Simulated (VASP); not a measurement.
# Ga (P6_3/mmc) in VASP: a series of runs

Ga is run at these levels: LDA; tasks: single point, relaxation of cell and atoms.

All numbers are computed with VASP 6.6.1; they aren't measurements. Logs are shortened: lines on timing, memory, paths and dates and some standing lists are left out, and cuts for length are marked.

## 1. The cell of the first run

It takes space group P6_3/mmc (No. 194, hexagonal). Conventional cell: a = 3.015 Å, b = 3.015 Å, c = 9.418 Å, α = 90.00°, β = 90.00°, γ = 120.00°. Ga (site symmetry -3m) has 12 Ga at 2.93 to 3.02 Å within 3.9 Å. Ga (site symmetry -6m2) has 12 Ga at 2.93 to 3.02 Å within 3.9 Å.

This isn't the form of Ga at room conditions, which is orthorhombic.

## 2. Single point, LDA (18.54 Å³/atom)

The input, INCAR:

```
PREC = Accurate ; ENCUT = 520
EDIFF = 1E-7 ; ISMEAR = -1
SIGMA = 0.1 ; LREAL = F
LASPH = T ; NELM = 60
ALGO = Normal ; ISIF = 2
LWAVE = F ; LCHARG = F
GGA = CA ; NBANDS = 34
```

The input, KPOINTS:

```
Automatic mesh
0
Gamma
  14 14 4
```

The input, POSCAR:

```
Ga
1.0
    3.0152665681      0.0000000000      0.0000000000
   -1.5076332841      2.6112974471      0.0000000000
    0.0000000000      0.0000000000      9.4181057408
Ga
4
Direct
    0.0000000000      1.0000000000      1.0000000000
    0.0000000000      1.0000000000      0.5000000000
    0.3333333333      0.6666666667      0.2500000000
    0.6666666667      0.3333333333      0.7500000000
```

Potentials or basis: VASP PAW LDA potentials, release 64 (Ga_d).

On the command line:

```bash
$ cat potpaw_LDA.64/Ga_d/POTCAR > POTCAR
$ mpirun -np 1 vasp_std > vasp.out
```

OUTCAR:

```text
PREC = Accurate
   ENCUT = 520
   EDIFF = 1E-7
   ISMEAR = -1
   LREAL = F
   LASPH = T
   NELM = 60
   ISIF = 2
   GGA = CA

 ion  position               nearest neighbor table
   1  0.000  0.000  0.000-
   2  0.000  0.000  0.500-
   3  0.333  0.667  0.250-
   4  0.667  0.333  0.750-

  LATTYP: Found a hexagonal cell.
 ALAT       =     3.0152665681
 C/A-ratio  =     3.1234736724

  Lattice vectors:

 A1 = (   3.0152665681,   0.0000000000,   0.0000000000)
 A2 = (  -1.5076332841,   2.6112974471,   0.0000000000)
 A3 = (   0.0000000000,   0.0000000000,   9.4181057408)

Analysis of symmetry for initial positions (statically):
=====================================================================
 Subroutine PRICEL returns:
 Original cell was already a primitive cell.

 Routine SETGRP: Setting up the symmetry group for a
 hexagonal supercell.

 Subroutine GETGRP returns: Found 24 space group operations
 (whereof 12 operations were pure point group operations)
 out of a pool of 24 trial point group operations.

The static configuration has the point symmetry D_3d.
 The point group associated with its full space group is D_6h.

Analysis of symmetry for dynamics (positions and initial velocities):
=====================================================================
 Subroutine PRICEL returns:
 Original cell was already a primitive cell.

 Routine SETGRP: Setting up the symmetry group for a
 hexagonal supercell.

 Subroutine GETGRP returns: Found 24 space group operations
 (whereof 12 operations were pure point group operations)
 out of a pool of 24 trial point group operations.

The dynamic configuration has the point symmetry D_3d.
 The point group associated with its full space group is D_6h.

 Subroutine INISYM returns: Found 24 space group operations
 (whereof 12 operations are pure point group operations),
 and found     1 'primitive' translations

----------------------------------------------------------------------------------------

                                     Primitive cell
[... 81 lines left out ...]
   dimension x,y,z NGXF=    48 NGYF=   48 NGZF=  140
   ions per type =               4
   NGX,Y,Z   is equivalent  to a cutoff of  13.23, 13.23, 12.36 a.u.
   NGXF,Y,Z  is equivalent  to a cutoff of  26.46, 26.46, 24.71 a.u.
 SYSTEM =  unknown system
   PREC   = accura    normal or accurate (medium, high low for compatibility)
   ISTART =      0    job   : 0-new  1-cont  2-samecut
   ICHARG =      2    charge: 1-file 2-atom 10-const
   ISPIN  =      1    spin polarized calculation?
   LNONCOLLINEAR =      F non collinear calculations
   LSORBIT =      F    spin-orbit coupling
   LASPH  =      T    aspherical Exc in radial PAW
   ENCUT  =  520.0 eV  38.22 Ry    6.18 a.u.   5.61  5.61 17.51*2*pi/ulx,y,z
   NELM   =     60;   NELMIN=  2; NELMDL= -5     # of ELM steps
   EDIFF  = 0.1E-06   stopping-criterion for ELM
   LREAL  =      F    real-space projection
   EDIFFG = 0.1E-05   stopping-criterion for IOM
   NSW    =      0    number of steps for IOM
   IBRION =     -1    ionic relax: 0-MD 1-quasi-New 2-CG
   NFREE  =      0    steps in history (QN), initial steepest desc. (CG)
   ISIF   =      2    stress and relaxation
   ISYM   =      2    0-nonsym 1-usesym 2-fastsym
   POTIM  = 0.5000    time-step for ionic-motion
   TEBEG  =    0.0;   TEEND  =   0.0 temperature during run
   PSTRESS=    0.0 pullay stress
   NELECT =      52.0000    total number of electrons
   NUPDOWN=      -1.0000    fix difference up-down
   EMIN   =  10.00;   EMAX   =-10.00  energy-range for DOS
   EFERMI =   0.00;   METHOD = LEGACY
   ISMEAR =    -1;   SIGMA  =   0.10  broadening in eV -4-tet -1-fermi 0-gaus
   EFERMI_NEDOS =   21; number of points for ismear=-14 and -15
   IALGO  =     38    algorithm
   IMIX   =      4    mixing-type and parameters
     AMIX     =   0.40;   BMIX     =  1.00
     AMIX_MAG =   1.60;   BMIX_MAG =  1.00
  volume/ion in A,a.u.               =      18.54       125.11
  Fermi-wavevector in a.u.,A,eV,Ry     =   1.454434  2.748482 28.781476  2.115379
  Thomas-Fermi vector in A             =   2.571585
   LORBIT       =      0    0 simple, 1 ext, 2 COOP (PROOUT), +10 PAW based schemes
   GGA     = CA    functional components
   LHFCALC =     F    Hartree Fock is set to
   AEXX    =    0.0000 exact exchange contribution
   IVDW    =     0    specifies the selected vdW correction
   LEPSILON=     F    determine dielectric tensor
   LRPA    =     F    only Hartree local field effects (RPA)
 non-spin polarized calculation
  energy-cutoff  :      520.00
  volume of cell :       74.16
 maximum number of plane-waves:      2040
 NGX is ok and might be reduce to    24

 number of electron      52.0000032 magnetization

 Free energy of the ion-electron system (eV)
  ---------------------------------------------------
  ext. energy  EPLUGINS =         0.00000000
  ---------------------------------------------------
  free energy    TOTEN  =       -14.16539912 eV

  energy without entropy =      -14.11367541  energy(sigma->0) =      -14.13953727

 E-fermi :   5.4736     XC(G=0): -11.4176

 val. band max:        5.4686453605   @ k =   0.3571   0.0000   0.0000
 cond. band min:       5.4744833492   @ k =   0.2143   0.2143   0.5000
 fundamental gap:      0.0058379887
 Fermi energy:         5.4736117651

 k-point     1 :       0.0000    0.0000    0.0000
  band No.  band energies     occupation
      1      -9.6112      2.00000
      2      -9.5489      2.00000
      3      -9.5457      2.00000
      4      -9.5445      2.00000
      5      -9.5445      2.00000
      6      -9.5345      2.00000
[... 877 lines left out ...]
     33       9.3596      0.00000
     34       9.6705      0.00000

 [... further k-points ...]
[... 5 lines left out ...]
  --------------------------------------------------------------------------------------
  -------------------------------------------------------------------------------------
  Total       -1.7408860     -1.7408860     -1.8992520      0.0000000      0.0000000      0.0000000
  in kB      -37.6127676    -37.6127676    -41.0343502      0.0000000      0.0000000      0.0000000
  external PRESSURE =     -38.7532951 kB  Pullay stress =       0.0000000 kB

 VOLUME and BASIS-vectors are now :
 -----------------------------------------------------------------------------
  energy-cutoff  :      520.00
  volume of cell :       74.16
      direct lattice vectors                 reciprocal lattice vectors
     3.015266568  0.000000000  0.000000000     0.331645636  0.191475697  0.000000000
    -1.507633284  2.611297447  0.000000000     0.000000000  0.382951395  0.000000000
     0.000000000  0.000000000  9.418105741     0.000000000  0.000000000  0.106178464

 POSITION                                       TOTAL-FORCE (eV/Angst)
 -----------------------------------------------------------------------------------
      0.00000      0.00000      0.00000         0.000000      0.000000     -0.000000
      0.00000      0.00000      4.70905         0.000000      0.000000     -0.000000
     -0.00000      1.74086      2.35453         0.000000      0.000000     -0.000000
      1.50763      0.87043      7.06358        -0.000000      0.000000      0.000000
 -----------------------------------------------------------------------------------
    total drift:                               -0.000000      0.000000      0.000000

  FREE ENERGIE OF THE ION-ELECTRON SYSTEM (eV)
  ---------------------------------------------------
  free  energy   TOTEN  =       -14.1653991236 eV

  energy  without entropy=      -14.1136754072  energy(sigma->0) =      -14.13953727
```

It took 60 s on 1 thread of Intel Xeon 6975P-C (Granite Rapids), shared host; peak memory 0.24 GiB.

Results:

- Free energy: -14.1654 eV
- Pressure: -3.9 GPa
- Band gap on the k mesh: zero (bands 26 and 27 overlap by 6.18 eV)

Stress tensor (GPa, compression positive):
```
-3.76  0.00  0.00
 0.00 -3.76  0.00
 0.00  0.00 -4.10
```

Caveat: the cell stands under tension.

## 3. Single point, LDA (19.23 Å³/atom)

This run uses another cell than the first one, of 19.23 Å³/atom.

INCAR: that of step 2 with these lines changed.

```diff
@@ -6,2 +6,2 @@
 LWAVE = F ; LCHARG = F
-GGA = CA ; NBANDS = 34
+NBANDS = 34
```

KPOINTS is that of step 2.

The input, POSCAR:

```
Ga
1.0
    3.0520417359      0.0000000000      0.0000000000
   -1.5260208680      2.6431456767      0.0000000000
    0.0000000000      0.0000000000      9.5329720095
Ga
4
Direct
    0.0000000000      1.0000000000      1.0000000000
    0.0000000000      1.0000000000      0.5000000000
    0.3333333333      0.6666666667      0.2500000000
    0.6666666667      0.3333333333      0.7500000000
```

Potentials or basis: VASP PAW LDA potentials, release 64 (Ga_d).

On the command line:

```bash
$ cat potpaw_LDA.64/Ga_d/POTCAR > POTCAR
$ mpirun -np 1 vasp_std > vasp.out
```

Run time: 66 s. Hardware: 1 thread of Intel Xeon 6975P-C (Granite Rapids), shared host; peak memory 0.25 GiB.

Results (log left out):

```yaml
Free_energy: -14.0858 eV
Pressure: -5.3 GPa
Band_gap_on_the_k_mesh: zero (bands 26 and 27 overlap by 5.94 eV)
```

Stress tensor (GPa, compression positive):
```
-5.19  0.00  0.00
 0.00 -5.19  0.00
 0.00  0.00 -5.66
```

Levels at points of the mesh, in eV from the Fermi level:
```tsv
k point	band 24	band 25	band 26	band 27	band 28	band 29
(0.00, 0.00, 0.00)	-4.45	-3.65	4.33	4.34	8.84	8.84
(0.50, 0.00, 0.00)	-3.56	-3.51	-3.19	0.69	0.88	1.59
(0.00, 0.00, 0.50)	-7.07	-0.21	-0.21	9.12	9.12	9.12
(0.50, 0.00, 0.50)	-4.59	-1.76	-1.76	-1.27	-1.27	4.40
```

Caveat: the cell stands under tension.

## 4. Single point, LDA

This run uses another cell than the first one, of 17.17 Å³/atom.

The input, INCAR:

```
ALGO = Normal
EDIFF = 1E-6
ENCUT = 520
GGA = CA
ISIF = 2
ISMEAR = -1
LASPH = T
LCHARG = F
LREAL = F
LWAVE = F
NBANDS = 34
NELM = 100
PREC = Accurate
SIGMA = 0.1
```

The input, KPOINTS:

```
k-points
0
Gamma
  16 16 5
```

The input, POSCAR:

```
Ga
1.0
    2.9388976435      0.0000000000      0.0000000000
   -1.4694488218      2.5451600184      0.0000000000
    0.0000000000      0.0000000000      9.1795694155
Ga
4
Direct
    0.0000000000      1.0000000000      1.0000000000
    0.0000000000      1.0000000000      0.5000000000
    0.3333333333      0.6666666667      0.2500000000
    0.6666666667      0.3333333333      0.7500000000
```

Potentials or basis: VASP PAW LDA potentials, release 64 (Ga_d).

On the command line:

```bash
$ cat potpaw_LDA.64/Ga_d/POTCAR > POTCAR
$ mpirun -np 1 vasp_std > vasp.out
```

OUTCAR:

```text
EDIFF = 1E-6
   ENCUT = 520
   GGA = CA
   ISIF = 2
   ISMEAR = -1
   LASPH = T
   LREAL = F
   NELM = 100
   PREC = Accurate

 ion  position               nearest neighbor table
   1  0.000  0.000  0.000-   3 2.85   4 2.85   4 2.85   3 2.85   4 2.85   3 2.85
   2  0.000  0.000  0.500-   3 2.85   4 2.85   4 2.85   3 2.85   4 2.85   3 2.85
   3  0.333  0.667  0.250-   1 2.85   2 2.85   1 2.85   2 2.85   1 2.85   2 2.85
   4  0.667  0.333  0.750-   1 2.85   2 2.85   1 2.85   2 2.85   1 2.85   2 2.85

  LATTYP: Found a hexagonal cell.
 ALAT       =     2.9388976435
 C/A-ratio  =     3.1234736725

  Lattice vectors:

 A1 = (   2.9388976435,   0.0000000000,   0.0000000000)
 A2 = (  -1.4694488218,   2.5451600184,   0.0000000000)
 A3 = (   0.0000000000,   0.0000000000,   9.1795694155)

Analysis of symmetry for initial positions (statically):
=====================================================================
 Subroutine PRICEL returns:
 Original cell was already a primitive cell.

 Routine SETGRP: Setting up the symmetry group for a
 hexagonal supercell.

 Subroutine GETGRP returns: Found 24 space group operations
 (whereof 12 operations were pure point group operations)
 out of a pool of 24 trial point group operations.

The static configuration has the point symmetry D_3d.
 The point group associated with its full space group is D_6h.

Analysis of symmetry for dynamics (positions and initial velocities):
=====================================================================
 Subroutine PRICEL returns:
 Original cell was already a primitive cell.

 Routine SETGRP: Setting up the symmetry group for a
 hexagonal supercell.

 Subroutine GETGRP returns: Found 24 space group operations
 (whereof 12 operations were pure point group operations)
 out of a pool of 24 trial point group operations.

The dynamic configuration has the point symmetry D_3d.
[... 115 lines left out ...]
   NELECT =      52.0000    total number of electrons
   NUPDOWN=      -1.0000    fix difference up-down
   EMIN   =  10.00;   EMAX   =-10.00  energy-range for DOS
   EFERMI =   0.00;   METHOD = LEGACY
   ISMEAR =    -1;   SIGMA  =   0.10  broadening in eV -4-tet -1-fermi 0-gaus
   EFERMI_NEDOS =   21; number of points for ismear=-14 and -15
   IALGO  =     38    algorithm
   IMIX   =      4    mixing-type and parameters
     AMIX     =   0.40;   BMIX     =  1.00
     AMIX_MAG =   1.60;   BMIX_MAG =  1.00
  volume/ion in A,a.u.               =      17.17       115.84
  Fermi-wavevector in a.u.,A,eV,Ry     =   1.492228  2.819903 30.296716  2.226746
  Thomas-Fermi vector in A             =   2.604783
   LORBIT       =      0    0 simple, 1 ext, 2 COOP (PROOUT), +10 PAW based schemes
   GGA     = CA    functional components
   LHFCALC =     F    Hartree Fock is set to
   AEXX    =    0.0000 exact exchange contribution
   IVDW    =     0    specifies the selected vdW correction
   LEPSILON=     F    determine dielectric tensor
   LRPA    =     F    only Hartree local field effects (RPA)
 non-spin polarized calculation
  energy-cutoff  :      520.00
  volume of cell :       68.66
 maximum number of plane-waves:      1907
 NGX is ok and might be reduce to    24

 number of electron      51.9999985 magnetization

 Free energy of the ion-electron system (eV)
  ---------------------------------------------------
  ext. energy  EPLUGINS =         0.00000000
  ---------------------------------------------------
  free energy    TOTEN  =       -14.24403468 eV

  energy without entropy =      -14.19503563  energy(sigma->0) =      -14.21953516

 E-fermi :   6.2443     XC(G=0): -11.8182

 val. band max:        6.2431679938   @ k =   0.3750   0.0000   0.0000
 cond. band min:       6.2497643358   @ k =   0.3750   0.2500   0.4000
 fundamental gap:      0.0065963421
 Fermi energy:         6.2443357739

 k-point     1 :       0.0000    0.0000    0.0000
  band No.  band energies     occupation
      1      -8.9699      2.00000
      2      -8.8893      2.00000
      3      -8.8793      2.00000
      4      -8.8749      2.00000
      5      -8.8749      2.00000
      6      -8.8613      2.00000
[... 877 lines left out ...]
     33      12.7766      0.00000
     34      13.5026      0.00000

 [... further k-points ...]
[... 5 lines left out ...]
  --------------------------------------------------------------------------------------
  -------------------------------------------------------------------------------------
  Total       -0.1777270     -0.1777270      0.5130784      0.0000000      0.0000000      0.0000000
  in kB       -4.1470765     -4.1470765     11.9721575      0.0000000      0.0000000      0.0000000
  external PRESSURE =       1.2260015 kB  Pullay stress =       0.0000000 kB

 VOLUME and BASIS-vectors are now :
 -----------------------------------------------------------------------------
  energy-cutoff  :      520.00
  volume of cell :       68.66
      direct lattice vectors                 reciprocal lattice vectors
     2.938897643  0.000000000  0.000000000     0.340263637  0.196451302  0.000000000
    -1.469448822  2.545160018  0.000000000     0.000000000  0.392902604  0.000000000
     0.000000000  0.000000000  9.179569415     0.000000000  0.000000000  0.108937572

 POSITION                                       TOTAL-FORCE (eV/Angst)
 -----------------------------------------------------------------------------------
      0.00000      0.00000      0.00000        -0.000000      0.000000      0.000000
      0.00000      0.00000      4.58978        -0.000000      0.000000      0.000000
     -0.00000      1.69677      2.29489        -0.000000     -0.000000      0.000000
      1.46945      0.84839      6.88468         0.000000      0.000000     -0.000000
 -----------------------------------------------------------------------------------
    total drift:                               -0.000000      0.000000      0.000000

  FREE ENERGIE OF THE ION-ELECTRON SYSTEM (eV)
  ---------------------------------------------------
  free  energy   TOTEN  =       -14.2440346833 eV

  energy  without entropy=      -14.1950356335  energy(sigma->0) =      -14.21953516
```

OSZICAR:

```text
N       E                     dE             d eps       ncg     rms          rms(c)
DAV:   1     0.339815601865E+03    0.33982E+03   -0.25479E+04  6624   0.300E+03
DAV:   2     0.267570822247E+02   -0.31306E+03   -0.30540E+03  6256   0.516E+02
DAV:   3    -0.131025139963E+02   -0.39860E+02   -0.39300E+02  6962   0.146E+02
DAV:   4    -0.143834118899E+02   -0.12809E+01   -0.12670E+01  7188   0.290E+01
DAV:   5    -0.144100274618E+02   -0.26616E-01   -0.26602E-01  7586   0.441E+00    0.187E+00
DAV:   6    -0.142784897860E+02    0.13154E+00   -0.24152E-01  7746   0.652E+00    0.899E-01
DAV:   7    -0.142473855027E+02    0.31104E-01   -0.61601E-02  8268   0.214E+00    0.229E-01
DAV:   8    -0.142440223087E+02    0.33632E-02   -0.77833E-03  6898   0.129E+00    0.373E-02
DAV:   9    -0.142440273209E+02   -0.50122E-05   -0.10522E-03  7968   0.792E-01    0.187E-02
DAV:  10    -0.142440306886E+02   -0.33677E-05   -0.12456E-04  7872   0.245E-01    0.924E-03
DAV:  11    -0.142440347190E+02   -0.40304E-05   -0.41103E-05  8696   0.535E-02    0.186E-03
DAV:  12    -0.142440346833E+02    0.35678E-07   -0.16984E-06  3892   0.167E-02
   1 F= -.14244035E+02 E0= -.14219535E+02  d E =-.489990E-01
```

Wall time 86 s (1 thread of Intel Xeon 6975P-C (Granite Rapids), shared host); peak memory 0.27 GiB.

What came out:

```
Free energy            : -14.2440 eV
Pressure               : 0.1 GPa
Band gap on the k mesh : zero (bands 26 and 27 overlap by 6.75 eV)
```

Stress tensor (GPa, compression positive):
```
-0.41  0.00  0.00
 0.00 -0.41  0.00
 0.00  0.00  1.20
```

(Part 1 of 2 ends here.)

The gap in the log of VASP goes by the Fermi energy; the results here count the filled bands.